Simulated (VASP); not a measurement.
Au:

```xyz
1
Lattice="0.0000 2.0856 2.0856 2.0856 0.0000 2.0856 2.0856 2.0856 0.0000" Properties=species:S:1:pos:R:3 pbc="T T T"
Au    0.0000    0.0000    0.0000
```

Base run:

```yaml
Program: VASP 6.6.1
Functional: PBEsol
Potentials_or_basis: VASP PAW PBE potentials, release 64 (Au)
Cutoff: 400 eV
k_mesh: 15 × 15 × 15
Occupations: fermi-dirac, width 0.03 eV
Spin: no spin polarisation
```

Its results: band gap on the k mesh zero (an odd number of electrons rules out a gap without spin polarisation); pressure -9.6 GPa.

Problem. The run is repeated on the same cell with these changes: functional from PBEsol to r2SCAN; cutoff from 400 eV to 440 eV. What comes out?

Solution. Band gap on the k mesh zero (an odd number of electrons rules out a gap without spin polarisation); pressure -4.6 GPa.

Caveats: the cell stands under tension; the PAW data sets were made with another functional, which shifts forces and pressure a little; spin-orbit coupling is left out, which moves the levels of the heavy elements.

Cost: of two timed runs behind this, the shorter took 6.8 s of wall time and the longer 36 s, on one MPI rank of Intel Xeon 6975P-C (Granite Rapids). Launch command: `mpirun -np 1 vasp_std > vasp.out`. The hosts were shared with other jobs, which can slow a run.
